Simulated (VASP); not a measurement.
# Cs in VASP: a series of runs, part 2 of 2

VASP 6.6.1.

## Step 3: Electric field gradients, PBE (equal xy, yz and zx shear strains of +3 %)

The input, INCAR:

```
  PREC = Accurate
  ENCUT = 520
  EDIFF = 1E-8
  ISMEAR = -1
  SIGMA = 0.05
  LREAL = F
  LASPH = T
  NELM = 80
  ALGO = Normal
  ISIF = 2
  LWAVE = F
  LCHARG = F
  GGA = PE
  LEFG = T
  NBANDS = 10
```

The input, KPOINTS:

```
Automatic mesh
0
Gamma
  9 9 9
```

The input, POSCAR:

```
Cs
1.0
   -2.9318250000      3.0225000000      3.0225000000
    3.0225000000     -2.9318250000      3.0225000000
    3.0225000000      3.0225000000     -2.9318250000
Cs
1
Direct
    0.0000000000      0.0000000000      0.0000000000
```

Potentials or basis: VASP PAW PBE potentials, release 64 (Cs_sv).

Launch:

```bash
$ cat potpaw_PBE.64/Cs_sv/POTCAR > POTCAR
$ mpirun -np 1 vasp_std > vasp.out
```

OUTCAR:

```text
PREC = Accurate
   ENCUT = 520
   EDIFF = 1E-8
   ISMEAR = -1
   LREAL = F
   LASPH = T
   NELM = 80
   ISIF = 2
   GGA = PE

 ion  position               nearest neighbor table
   1  0.000  0.000  0.000-

  LATTYP: Found a trigonal (rhomboedric) cell.
 ALAT       =     5.1833011036
 COS(alpha) =    -0.3196300452

  Lattice vectors:

 A1 = (  -2.9318250000,   3.0225000000,   3.0225000000)
 A2 = (   3.0225000000,  -2.9318250000,   3.0225000000)
 A3 = (   3.0225000000,   3.0225000000,  -2.9318250000)

Analysis of symmetry for initial positions (statically):
=====================================================================
 Subroutine PRICEL returns:
 Original cell was already a primitive cell.

 Routine SETGRP: Setting up the symmetry group for a
 trigonal (rhombohedral) supercell.

 Subroutine GETGRP returns: Found 12 space group operations
 (whereof 12 operations were pure point group operations)
 out of a pool of 12 trial point group operations.

The static configuration has the point symmetry D_3d.

Analysis of symmetry for dynamics (positions and initial velocities):
=====================================================================
 Subroutine PRICEL returns:
 Original cell was already a primitive cell.

 Routine SETGRP: Setting up the symmetry group for a
 trigonal (rhombohedral) supercell.

 Subroutine GETGRP returns: Found 12 space group operations
 (whereof 12 operations were pure point group operations)
 out of a pool of 12 trial point group operations.

[... 157 lines left out ...]
      4     -10.0128      2.00000
      5      -1.1611      2.00000
      6       2.9940      0.00000
      7       2.9940      0.00000
      8       3.2068      0.00000
      9       3.9852      0.00000
     10       3.9852      0.00000
[... 287 lines left out ...]
 k-point    24 :       0.4444    0.4444   -0.0000
  band No.  band energies     occupation
      1     -23.2706      2.00000
      2     -10.1745      2.00000
      3     -10.0804      2.00000
      4     -10.0206      2.00000
      5       0.7176      0.08209
      6       1.5285      0.00000
      7       2.1027      0.00000
      8       3.6795      0.00000
      9       4.3504      0.00000
     10       5.1016      0.00000

 [... further k-points ...]

------------------------ aborting loop because EDIFF is reached ----------------------------------------

  FORCE on cell =-STRESS in cart. coord.  units (eV):
  Direction    XX          YY          ZZ          XY          YZ          ZX
  --------------------------------------------------------------------------------------
  -------------------------------------------------------------------------------------
  Total        0.0812933      0.0812933      0.0812933     -0.0350581     -0.0350581     -0.0350581
  in kB        1.1800407      1.1800407      1.1800407     -0.5088979     -0.5088979     -0.5088979
  external PRESSURE =       1.1800407 kB  Pullay stress =       0.0000000 kB

 VOLUME and BASIS-vectors are now :
 -----------------------------------------------------------------------------
  energy-cutoff  :      520.00
  volume of cell :      110.37
      direct lattice vectors                 reciprocal lattice vectors
    -2.931825000  3.022500000  3.022500000    -0.004891606  0.163053543  0.163053543
     3.022500000 -2.931825000  3.022500000     0.163053543 -0.004891606  0.163053543
     3.022500000  3.022500000 -2.931825000     0.163053543  0.163053543 -0.004891606

 POSITION                                       TOTAL-FORCE (eV/Angst)
 -----------------------------------------------------------------------------------
      0.00000      0.00000      0.00000         0.000000     -0.000000     -0.000000
 -----------------------------------------------------------------------------------
    total drift:                               -0.000000     -0.000000     -0.000000

  FREE ENERGIE OF THE ION-ELECTRON SYSTEM (eV)
  ---------------------------------------------------
  free  energy   TOTEN  =        -0.8534106545 eV

  energy  without entropy=       -0.8435861388  energy(sigma->0) =       -0.84849840

 Electric field gradients (V/A^2)
---------------------------------------------------------------------
 ion       V_xx      V_yy      V_zz      V_xy      V_xz      V_yz
---------------------------------------------------------------------
   1      -0.000    -0.000    -0.000    -1.356    -1.356    -1.356
---------------------------------------------------------------------

 Electric field gradients after diagonalization (V/A^2)
 (convention: |V_zz| > |V_xx| > |V_yy|)
----------------------------------------------------------------------
 ion       V_xx      V_yy      V_zz     asymmetry (V_yy - V_xx)/ V_zz
----------------------------------------------------------------------
   1       1.356     1.356    -2.712       0.000
----------------------------------------------------------------------

           NMR quadrupolar parameters

 Cq : quadrupolar parameter    Cq=e*Q*V_zz/h
 eta: asymmetry parameters     (V_yy - V_xx)/ V_zz
 Q  : nuclear electric quadrupole moment in mb (millibarn)
----------------------------------------------------------------------
 ion       Cq(MHz)       eta       Q (mb)
----------------------------------------------------------------------
   1      -0.007       0.000       1.000
----------------------------------------------------------------------
```

OSZICAR:

```text
N       E                     dE             d eps       ncg     rms          rms(c)
DAV:   1     0.526666592800E+02    0.52667E+02   -0.29186E+03  1700   0.625E+02
DAV:   2     0.436464604226E+01   -0.48302E+02   -0.47155E+02  2222   0.107E+02
DAV:   3    -0.780941866959E+00   -0.51456E+01   -0.51384E+01  1952   0.410E+01
DAV:   4    -0.851951321406E+00   -0.71009E-01   -0.70996E-01  2200   0.577E+00
DAV:   5    -0.852284801019E+00   -0.33348E-03   -0.33347E-03  2296   0.362E-01    0.133E-01
DAV:   6    -0.852524814992E+00   -0.24001E-03   -0.15424E-03  2156   0.189E-01    0.896E-02
DAV:   7    -0.853294698006E+00   -0.76988E-03   -0.34146E-03  1896   0.291E-01    0.385E-02
DAV:   8    -0.853409415858E+00   -0.11472E-03   -0.13639E-04  1942   0.738E-02    0.409E-03
DAV:   9    -0.853411221671E+00   -0.18058E-05   -0.37557E-06  2624   0.104E-02    0.290E-03
DAV:  10    -0.853410463279E+00    0.75839E-06   -0.79351E-07  1962   0.471E-03    0.452E-04
DAV:  11    -0.853410583416E+00   -0.12014E-06   -0.20327E-08  2182   0.887E-04    0.193E-04
DAV:  12    -0.853410655209E+00   -0.71793E-07   -0.75916E-09  1930   0.455E-04    0.454E-05
DAV:  13    -0.853410654547E+00    0.66166E-09   -0.19247E-10   970   0.813E-05
   1 F= -.85341065E+00 E0= -.84849840E+00  d E =-.982452E-02
```

stdout:

```text
POSCAR found type information on POSCAR Cs
 POSCAR found :  1 types and       1 ions
 scaLAPACK will be used
 LDA part: xc-table for (Slater+PW92), standard interpolation
 POSCAR, INCAR and KPOINTS ok, starting setup
 FFT: planning ... GRIDC
 FFT: planning ... GRID_SOFT
 FFT: planning ... GRID
 WAVECAR not read
 entering main loop
ion   1
```

Run time: 30 s. Hardware: 1 thread of Intel Xeon 6975P-C (Granite Rapids), shared host; peak memory 0.27 GiB.

What came out:

| Item | Value |
| --- | --- |
| Free energy | -0.8534 eV |
| Pressure | 0.1 GPa |
| Band gap on the k mesh | zero (an odd number of electrons rules out a gap without spin polarisation) |
| Largest electric field gradient by atom | Cs -2.7 V/Å² |

Electric field gradients, principal values (V/Å²):
```
atom  least  middle  greatest (by size)
1 Cs  1.356   1.356              -2.712
```

Caveat: the cell differs from its parent crystal (equal xy, yz and zx shear strains of +3 %); without QUAD_EFG the Cq values of the log hold for a quadrupole moment of 1 mb, not for the nuclei; spin-orbit coupling is left out, which moves the levels of the heavy elements.

## Step 4: Electric field gradients, PBE (equal xy, yz and zx shear strains of +3 %)

The input, INCAR:

```
SYSTEM = Cs
PREC = Accurate
ENCUT = 520
EDIFF = 1E-8
ISMEAR = -1
SIGMA = 0.05
LREAL = .False.
LASPH = .True.
NELM = 100
ALGO = Normal
ISIF = 2
LWAVE = .False.
LCHARG = .False.
GGA = PE
LEFG = .True.
NBANDS = 10
```

The input, KPOINTS:

```
Automatic mesh
0
Gamma
  9 9 9
  0 0 0
```

POSCAR is that of step 3.

Potentials or basis: VASP PAW PBE potentials, release 64 (Cs_sv).

Launch:

```bash
$ cat potpaw_PBE.64/Cs_sv/POTCAR > POTCAR
$ mpirun -np 1 vasp_std > vasp.out
```

OUTCAR:

```text
SYSTEM = Cs
   PREC = Accurate
   ENCUT = 520
   EDIFF = 1E-8
   ISMEAR = -1
   LREAL = .False.
   LASPH = .True.
   NELM = 100
   ISIF = 2
   GGA = PE

 ion  position               nearest neighbor table
   1  0.000  0.000  0.000-

  LATTYP: Found a trigonal (rhomboedric) cell.
 ALAT       =     5.1833011036
 COS(alpha) =    -0.3196300452

  Lattice vectors:

 A1 = (  -2.9318250000,   3.0225000000,   3.0225000000)
 A2 = (   3.0225000000,  -2.9318250000,   3.0225000000)
 A3 = (   3.0225000000,   3.0225000000,  -2.9318250000)

Analysis of symmetry for initial positions (statically):
=====================================================================
 Subroutine PRICEL returns:
 Original cell was already a primitive cell.

 Routine SETGRP: Setting up the symmetry group for a
 trigonal (rhombohedral) supercell.

 Subroutine GETGRP returns: Found 12 space group operations
 (whereof 12 operations were pure point group operations)
 out of a pool of 12 trial point group operations.

The static configuration has the point symmetry D_3d.

Analysis of symmetry for dynamics (positions and initial velocities):
=====================================================================
 Subroutine PRICEL returns:
 Original cell was already a primitive cell.

 Routine SETGRP: Setting up the symmetry group for a
 trigonal (rhombohedral) supercell.

 Subroutine GETGRP returns: Found 12 space group operations
 (whereof 12 operations were pure point group operations)
 out of a pool of 12 trial point group operations.

The dynamic configuration has the point symmetry D_3d.

 Subroutine INISYM returns: Found 12 space group operations
 (whereof 12 operations are pure point group operations),
 and found     1 'primitive' translations

----------------------------------------------------------------------------------------

                                     Primitive cell

  volume of cell :     110.3745

  direct lattice vectors                    reciprocal lattice vectors
    -2.931825000  3.022500000  3.022500000    -0.004891606  0.163053543  0.163053543
     3.022500000 -2.931825000  3.022500000     0.163053543 -0.004891606  0.163053543
     3.022500000  3.022500000 -2.931825000     0.163053543  0.163053543 -0.004891606

  length of vectors
     5.183301104  5.183301104  5.183301104     0.230644409  0.230644409  0.230644409

  position of ions in fractional coordinates (direct lattice)
     0.000000000  0.000000000  0.000000000

  ion indices of the primitive-cell ions
   primitive index   ion index
                 1           1

----------------------------------------------------------------------------------------

[... 73 lines left out ...]
   IBRION =     -1    ionic relax: 0-MD 1-quasi-New 2-CG
   NFREE  =      0    steps in history (QN), initial steepest desc. (CG)
   ISIF   =      2    stress and relaxation
   ISYM   =      2    0-nonsym 1-usesym 2-fastsym
   POTIM  = 0.5000    time-step for ionic-motion
   TEBEG  =    0.0;   TEEND  =   0.0 temperature during run
   PSTRESS=    0.0 pullay stress
   NELECT =       9.0000    total number of electrons
   NUPDOWN=      -1.0000    fix difference up-down
   EMIN   =  10.00;   EMAX   =-10.00  energy-range for DOS
   EFERMI =   0.00;   METHOD = LEGACY
   ISMEAR =    -1;   SIGMA  =   0.05  broadening in eV -4-tet -1-fermi 0-gaus
   EFERMI_NEDOS =   21; number of points for ismear=-14 and -15
   IALGO  =     38    algorithm
   IMIX   =      4    mixing-type and parameters
     AMIX     =   0.40;   BMIX     =  1.00
     AMIX_MAG =   1.60;   BMIX_MAG =  1.00
  volume/ion in A,a.u.               =     110.37       744.84
  Fermi-wavevector in a.u.,A,eV,Ry     =   0.709904  1.341524  6.856837  0.503963
  Thomas-Fermi vector in A             =   1.796609
   LORBIT       =      0    0 simple, 1 ext, 2 COOP (PROOUT), +10 PAW based schemes
   GGA     = PE    functional components
   LHFCALC =     F    Hartree Fock is set to
   AEXX    =    0.0000 exact exchange contribution
   IVDW    =     0    specifies the selected vdW correction
   LEPSILON=     F    determine dielectric tensor
   LRPA    =     F    only Hartree local field effects (RPA)
 non-spin polarized calculation
  energy-cutoff  :      520.00
  volume of cell :      110.37
 maximum number of plane-waves:      2989
   NGX = 19   NGY = 19   NGZ = 19

 number of electron       9.0000001 magnetization

 Free energy of the ion-electron system (eV)
  ---------------------------------------------------
  ext. energy  EPLUGINS =         0.00000000
  ---------------------------------------------------
  free energy    TOTEN  =        -0.85341065 eV

  energy without entropy =       -0.84358614  energy(sigma->0) =       -0.84849840

 E-fermi :   0.5600     XC(G=0):  -5.5114

 val. band max:        0.5495861408   @ k =  -0.2222   0.4444   0.1111
 cond. band min:       0.5702185251   @ k =  -0.3333   0.4444   0.1111
 fundamental gap:      0.0206323844
 Fermi energy:         0.5600342463

 k-point     1 :       0.0000    0.0000    0.0000
  band No.  band energies     occupation
      1     -23.2798      2.00000
      2     -10.0210      2.00000
      3     -10.0128      2.00000
      4     -10.0128      2.00000
      5      -1.1611      2.00000
      6       2.9940      0.00000
      7       2.9940      0.00000
      8       3.2068      0.00000
      9       3.9852      0.00000
     10       3.9852      0.00000
[... 287 lines left out ...]
 k-point    24 :       0.4444    0.4444   -0.0000
  band No.  band energies     occupation
      1     -23.2706      2.00000
      2     -10.1745      2.00000
      3     -10.0804      2.00000
      4     -10.0206      2.00000
      5       0.7176      0.08209
      6       1.5285      0.00000
      7       2.1027      0.00000
      8       3.6795      0.00000
      9       4.3504      0.00000
     10       5.1016      0.00000

 [... further k-points ...]

------------------------ aborting loop because EDIFF is reached ----------------------------------------

  FORCE on cell =-STRESS in cart. coord.  units (eV):
  Direction    XX          YY          ZZ          XY          YZ          ZX
  --------------------------------------------------------------------------------------
  -------------------------------------------------------------------------------------
  Total        0.0812933      0.0812933      0.0812933     -0.0350581     -0.0350581     -0.0350581
  in kB        1.1800407      1.1800407      1.1800407     -0.5088979     -0.5088979     -0.5088979
  external PRESSURE =       1.1800407 kB  Pullay stress =       0.0000000 kB

 VOLUME and BASIS-vectors are now :
 -----------------------------------------------------------------------------
  energy-cutoff  :      520.00
  volume of cell :      110.37
      direct lattice vectors                 reciprocal lattice vectors
    -2.931825000  3.022500000  3.022500000    -0.004891606  0.163053543  0.163053543
     3.022500000 -2.931825000  3.022500000     0.163053543 -0.004891606  0.163053543
     3.022500000  3.022500000 -2.931825000     0.163053543  0.163053543 -0.004891606

 POSITION                                       TOTAL-FORCE (eV/Angst)
 -----------------------------------------------------------------------------------
      0.00000      0.00000      0.00000         0.000000     -0.000000     -0.000000
 -----------------------------------------------------------------------------------
    total drift:                               -0.000000     -0.000000     -0.000000

  FREE ENERGIE OF THE ION-ELECTRON SYSTEM (eV)
  ---------------------------------------------------
  free  energy   TOTEN  =        -0.8534106545 eV

  energy  without entropy=       -0.8435861388  energy(sigma->0) =       -0.84849840

 Electric field gradients (V/A^2)
---------------------------------------------------------------------
 ion       V_xx      V_yy      V_zz      V_xy      V_xz      V_yz
---------------------------------------------------------------------
   1      -0.000    -0.000    -0.000    -1.356    -1.356    -1.356
---------------------------------------------------------------------

 Electric field gradients after diagonalization (V/A^2)
 (convention: |V_zz| > |V_xx| > |V_yy|)
----------------------------------------------------------------------
 ion       V_xx      V_yy      V_zz     asymmetry (V_yy - V_xx)/ V_zz
----------------------------------------------------------------------
   1       1.356     1.356    -2.712       0.000
----------------------------------------------------------------------

           NMR quadrupolar parameters

 Cq : quadrupolar parameter    Cq=e*Q*V_zz/h
 eta: asymmetry parameters     (V_yy - V_xx)/ V_zz
 Q  : nuclear electric quadrupole moment in mb (millibarn)
----------------------------------------------------------------------
 ion       Cq(MHz)       eta       Q (mb)
----------------------------------------------------------------------
   1      -0.007       0.000       1.000
----------------------------------------------------------------------
```

stdout:

```text
POSCAR found type information on POSCAR Cs
 POSCAR found :  1 types and       1 ions
 scaLAPACK will be used
 LDA part: xc-table for (Slater+PW92), standard interpolation
 POSCAR, INCAR and KPOINTS ok, starting setup
 FFT: planning ... GRIDC
 FFT: planning ... GRID_SOFT
 FFT: planning ... GRID
 WAVECAR not read
 entering main loop
ion   1
```

Wall time 31 s (1 thread of Intel Xeon 6975P-C (Granite Rapids), shared host); peak memory 0.27 GiB.

What came out:

- Free energy: -0.8534 eV
- Pressure: 0.1 GPa
- Band gap on the k mesh: zero (an odd number of electrons rules out a gap without spin polarisation)
- Largest electric field gradient by atom: Cs -2.7 V/Å²

Electric field gradients, principal values (V/Å²):
| atom | least | middle | greatest (by size) |
| --- | --- | --- | --- |
| 1 Cs | 1.356 | 1.356 | -2.712 |

Caveat: the cell differs from its parent crystal (equal xy, yz and zx shear strains of +3 %); without QUAD_EFG the Cq values of the log hold for a quadrupole moment of 1 mb, not for the nuclei; spin-orbit coupling is left out, which moves the levels of the heavy elements.

The gap in the log of VASP goes by the Fermi energy; the results here count the filled bands.